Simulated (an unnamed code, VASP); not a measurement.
## In: VASP beside the unnamed code

```
In
1.0
    -1.64587    1.64587    2.51758
     1.64587   -1.64587    2.51758
     1.64587    1.64587   -2.51758
In
1
Direct
  0.00000 0.00000 0.00000
```

Change from the starting cell: volume scaled by 1.03, PAW files.

Alike in both runs: task electric field gradients; functional r2SCAN; k mesh 14 × 14 × 14; occupations fermi-dirac, width 0.03 eV; no spin polarisation.

|  | VASP | unnamed code |
| --- | --- | --- |
| version | VASP 6.6.1 | unnamed code |
| potentials or method | VASP PAW PBE potentials, release 64 (In_d) | PAW with the unnamed code's default frozen-core files, scalar-relativistic |
| plane-wave cutoff (eV) | 520 | 500 |
| valence electrons in the cell | 13 | 13 |

```csv
,VASP,unnamed code,unnamed code less VASP
pressure (GPa),-1.5,-1.5,-0.01
"traceless stress, the component that is largest in VASP (GPa)",0.31,0.31,-0.002
size of Vzz on the site where it differs most (V/Å²),26.9,27.8,+0.94
```

VASP's potentials were made for PBE, not for r2SCAN.

Cost of the runs:

- unnamed code: 16 s of wall time on 1 thread of an Arm Neoverse V1, started by `dft run input.yaml --threads 1 --pin off --max-ram 2048MiB --backend cpu --events-out ev --progress --plain --runs-dir out`.

Each run was timed once on a shared host, so it is rough. A time includes anything else that the run computed. The unnamed code was a development build. These times show the scale of the cost.
